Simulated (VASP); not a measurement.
# Be2C (Fm-3m) in VASP: a series of runs, part 2 of 3

VASP 6.6.1. The steps go on from the part before.

## Step 3: Relaxation of cell and atoms, revPBE (6.90 Å³/atom)

This run uses another cell than the first one, of 6.90 Å³/atom.

POSCAR

```
Be2C
1.0
    0.0000000000      2.1793381662      2.1793381662
    2.1793381662      0.0000000000      2.1793381662
    2.1793381662      2.1793381662      0.0000000000
C Be
1 2
Direct
    0.0000000000      0.0000000000      0.0000000000
    0.7500000000      0.7500000000      0.7500000000
    0.2500000000      0.2500000000      0.2500000000
```

INCAR.step1

```
GGA      = RE             # functional
ISMEAR   = 0              # smearing method
SIGMA    = 0.03           # smearing width, eV
LWAVE    = False          # write WAVECAR
LCHARG   = False          # write CHGCAR
NSW      = 80             # ionic steps
PREC     = Accurate       # precision mode
LASPH    = True           # aspherical terms in the spheres
LREAL    = False          # projectors in reciprocal space
ALGO     = Normal         # electronic algorithm
EDIFF    = 1E-6           # SCF threshold, eV
NELM     = 120            # most SCF steps
GGA_COMPAT= False        
IBRION   = 2              # ionic algorithm
ISIF     = 3              # what is computed and relaxed
EDIFFG   = -0.005         # ionic threshold
NELMIN   = 4            
ENCUT    = 600            # plane-wave cutoff, eV
EFERMI   = MIDGAP       
POTIM    = 0.5            # step
```

INCAR.step3

```
GGA      = RE             # functional
ISMEAR   = 0              # smearing method
SIGMA    = 0.03           # smearing width, eV
LWAVE    = False          # write WAVECAR
LCHARG   = False          # write CHGCAR
PREC     = Accurate       # precision mode
LASPH    = True           # aspherical terms in the spheres
LREAL    = False          # projectors in reciprocal space
ALGO     = Normal         # electronic algorithm
EDIFF    = 1E-6           # SCF threshold, eV
NELM     = 120            # most SCF steps
GGA_COMPAT= False        
ISIF     = 2              # what is computed and relaxed
ENCUT    = 600            # plane-wave cutoff, eV
EFERMI   = MIDGAP
```

KPOINTS

```
Automatic mesh
0
Gamma
  7 7 7
  0 0 0
```

Potentials or basis: VASP PAW PBE potentials, release 64 (C, Be).

On the command line:

```sh
$ cat potpaw_PBE.64/C/POTCAR potpaw_PBE.64/Be/POTCAR > POTCAR
$ cp INCAR.step1 INCAR
$ cp POSCAR.step1 POSCAR
$ mpirun -np 1 vasp_std > vasp.out
$ cp CONTCAR POSCAR
$ mpirun -np 1 vasp_std > vasp.out
$ cp CONTCAR POSCAR
$ cp INCAR.step3 INCAR
$ mpirun -np 1 vasp_std > vasp.out
```

OUTCAR:

```text
GGA = RE
   ISMEAR = 0
   PREC = Accurate
   LASPH = True
   LREAL = False
   EDIFF = 1E-6
   NELM = 120
   ISIF = 2
   ENCUT = 600
   EFERMI = MIDGAP

 Found     20 irreducible k-points:

 Following reciprocal coordinates:
            Coordinates               Weight
  0.000000  0.000000  0.000000      1.000000
  0.142857  0.000000  0.000000      8.000000
  0.285714  0.000000  0.000000      8.000000
  0.428571  0.000000  0.000000      8.000000
  0.142857  0.142857  0.000000      6.000000
  0.285714  0.142857  0.000000     24.000000
   k-points           NKPTS =     20   k-points in BZ     NKDIM =     20   number of bands    NBANDS=      8
   number of dos      NEDOS =    301   number of ions     NIONS =      3
   total plane-waves  NPLWV =  21952
   dimension x,y,z NGX =    28 NGY =   28 NGZ =   28
   dimension x,y,z NGXF=    56 NGYF=   56 NGZF=   56
   ions per type =               1   2
   NGX,Y,Z   is equivalent  to a cutoff of  15.12, 15.12, 15.12 a.u.
   NGXF,Y,Z  is equivalent  to a cutoff of  30.24, 30.24, 30.24 a.u.
 SYSTEM =  unknown system
   PREC   = accura    normal or accurate (medium, high low for compatibility)
   ISTART =      0    job   : 0-new  1-cont  2-samecut
   ICHARG =      2    charge: 1-file 2-atom 10-const
   ISPIN  =      1    spin polarized calculation?
   LNONCOLLINEAR =      F non collinear calculations
   LSORBIT =      F    spin-orbit coupling
   LASPH  =      T    aspherical Exc in radial PAW
   ENCUT  =  600.0 eV  44.10 Ry    6.64 a.u.   6.15  6.15  6.15*2*pi/ulx,y,z
   NELM   =    120;   NELMIN=  2; NELMDL=  0     # of ELM steps
   EDIFF  = 0.1E-05   stopping-criterion for ELM
   LREAL  =      F    real-space projection
   EDIFFG = 0.1E-04   stopping-criterion for IOM
   NSW    =      0    number of steps for IOM
   IBRION =     -1    ionic relax: 0-MD 1-quasi-New 2-CG
   NFREE  =      0    steps in history (QN), initial steepest desc. (CG)
   ISIF   =      2    stress and relaxation
   ISYM   =      2    0-nonsym 1-usesym 2-fastsym
   POTIM  = 0.5000    time-step for ionic-motion
   TEBEG  =    0.0;   TEEND  =   0.0 temperature during run

   SCALEE = 1.0000    scale energy and forces
   PSTRESS=    0.0 pullay stress
   NELECT =       8.0000    total number of electrons
   NUPDOWN=      -1.0000    fix difference up-down
   EMIN   =  10.00;   EMAX   =-10.00  energy-range for DOS
   EFERMI =   0.00;   METHOD = MIDGAP
   ISMEAR =     0;   SIGMA  =   0.03  broadening in eV -4-tet -1-fermi 0-gaus
   EFERMI_NEDOS =   21; number of points for ismear=-14 and -15
[... 16 lines left out ...]

   OMEGAMAX=  -1.0    maximum frequency
 non-spin polarized calculation
 Gauss-broadening in eV      SIGMA  =   0.03
  energy-cutoff  :      600.00
  volume of cell :       20.63
 maximum number of plane-waves:       701
 NGX is ok and might be reduce to    28

 number of electron       8.0000000 magnetization

 Free energy of the ion-electron system (eV)
  ---------------------------------------------------
  ext. energy  EPLUGINS =         0.00000000
  ---------------------------------------------------
  free energy    TOTEN  =       -16.61485874 eV

  energy without entropy =      -16.61485874  energy(sigma->0) =      -16.61485874

 E-fermi :   8.3313     XC(G=0): -11.3566

 val. band max:        7.6456467392   @ k =   0.0000   0.0000   0.0000
 cond. band min:       9.0169413874   @ k =   0.4286   0.4286   0.0000
 fundamental gap:      1.3712946482
 Fermi energy:         8.3312940633

 k-point     1 :       0.0000    0.0000    0.0000
  band No.  band energies     occupation
      1      -7.3185      2.00000
      2       7.6456      2.00000
      3       7.6456      2.00000
      4       7.6456      2.00000
      5      11.7942      0.00000
      6      11.7942      0.00000
      7      11.7942      0.00000
      8      14.1879      0.00000
[... 45 lines left out ...]
 k-point     6 :       0.2857    0.1429    0.0000
  band No.  band energies     occupation
      1      -6.1633      2.00000
      2       3.2278      2.00000
      3       5.2242      2.00000
      4       5.9913      2.00000
      5      12.5275      0.00000
      6      13.7525      0.00000
      7      14.8186      0.00000
      8      15.0048      0.00000

 [... further k-points ...]

------------------------ aborting loop because EDIFF is reached ----------------------------------------

  FORCE on cell =-STRESS in cart. coord.  units (eV):
  Direction    XX          YY          ZZ          XY          YZ          ZX
  --------------------------------------------------------------------------------------
  -------------------------------------------------------------------------------------
  Total        0.0015773      0.0015773      0.0015773     -0.0000000     -0.0000000      0.0000000
  in kB        0.1224810      0.1224810      0.1224810     -0.0000000     -0.0000000      0.0000000
  external PRESSURE =       0.1224810 kB  Pullay stress =       0.0000000 kB

 VOLUME and BASIS-vectors are now :
 -----------------------------------------------------------------------------
  energy-cutoff  :      600.00
  volume of cell :       20.63
      direct lattice vectors                 reciprocal lattice vectors
     0.000000000  2.176906744  2.176906744    -0.229683702  0.229683702  0.229683702
     2.176906744  0.000000000  2.176906744     0.229683702 -0.229683702  0.229683702
     2.176906744  2.176906744  0.000000000     0.229683702  0.229683702 -0.229683702

 POSITION                                       TOTAL-FORCE (eV/Angst)
 -----------------------------------------------------------------------------------
      0.00000      0.00000      0.00000        -0.000000     -0.000000     -0.000000
      3.26536      3.26536      3.26536         0.000000      0.000000      0.000000
      1.08845      1.08845      1.08845        -0.000000     -0.000000     -0.000000
 -----------------------------------------------------------------------------------
    total drift:                               -0.000000     -0.000000      0.000000

  FREE ENERGIE OF THE ION-ELECTRON SYSTEM (eV)
  ---------------------------------------------------
  free  energy   TOTEN  =       -16.6148587363 eV

  energy  without entropy=      -16.6148587363  energy(sigma->0) =      -16.61485874
```

OUTCAR.step1:

```text
GGA = RE
   ISMEAR = 0
   NSW = 80
   PREC = Accurate
   LASPH = True
   LREAL = False
   EDIFF = 1E-6
   NELM = 120
[... 256 lines left out ...]
  -------------------------------------------------------------------------------------
  Total        0.0014048      0.0014048      0.0014048      0.0000000     -0.0000000     -0.0000000
  in kB        0.1090855      0.1090855      0.1090855      0.0000000     -0.0000000     -0.0000000
  external PRESSURE =       0.1090855 kB  Pullay stress =       0.0000000 kB
[... 18 lines left out ...]
  FREE ENERGIE OF THE ION-ELECTRON SYSTEM (eV)
  ---------------------------------------------------
  free  energy   TOTEN  =       -16.6148915660 eV

  energy  without entropy=      -16.6148915660  energy(sigma->0) =      -16.61489157

 reached required accuracy - stopping structural energy minimisation
```

OUTCAR.step2:

```text
GGA = RE
   ISMEAR = 0
   NSW = 80
   PREC = Accurate
   LASPH = True
   LREAL = False
   EDIFF = 1E-6
   NELM = 120
   IBRION = 2
[... 188 lines left out ...]
      3.26536      3.26536      3.26536         0.000000      0.000000      0.000000
      1.08845      1.08845      1.08845        -0.000000     -0.000000     -0.000000
 -----------------------------------------------------------------------------------
    total drift:                               -0.000000     -0.000000      0.000000

  FREE ENERGIE OF THE ION-ELECTRON SYSTEM (eV)
  ---------------------------------------------------
  free  energy   TOTEN  =       -16.6148587363 eV

  energy  without entropy=      -16.6148587363  energy(sigma->0) =      -16.61485874

 reached required accuracy - stopping structural energy minimisation
```

It took 16 s on 1 thread of Intel Xeon 6975P-C (Granite Rapids), shared host; peak memory 0.15 GiB.

Results:

| Quantity | Value |
| --- | --- |
| Free energy | -16.6149 eV |
| Relaxed volume | 6.88 Å³/atom |
| Relaxed cell | a = 3.079 Å, b = 3.079 Å, c = 3.079 Å, α = 60.00°, β = 60.00°, γ = 60.00° |
| Space group after relaxing (to 0.1 Å) | Fm-3m (No. 225) |
| Energy gained by relaxing | 0.0 meV/atom |
| Ionic steps | 4 |
| Pressure after relaxing | 0.0 GPa |
| Band gap on the k mesh | 1.37 eV (least direct gap 4.15 eV) |

Step by step:
| step | energy change (eV) | largest force (eV/Å) | pressure (GPa) | volume (Å³) |
| --- | --- | --- | --- | --- |
| 1 | 0.0000 | 0.0000 | -0.64 | 20.70 |
| 2 | -0.0001 | 0.0000 | 0.13 | 20.62 |
| 3 | -0.0001 | 0.0000 | 0.01 | 20.63 |
| 4 | -0.0001 | 0.0000 | 0.01 | 20.63 |

Final structure:
```
CELL_PARAMETERS angstrom
0.00000 2.17691 2.17691
2.17691 0.00000 2.17691
2.17691 2.17691 0.00000
ATOMIC_POSITIONS crystal
C 0.00000 0.00000 0.00000
Be 0.75000 0.75000 0.75000
Be 0.25000 0.25000 0.25000
```

Caveat: the PAW data sets were made with another functional, which shifts forces and pressure a little; an odd mesh through Γ misses points on the zone boundary, where band edges can lie.

[end of part 2 of 3]
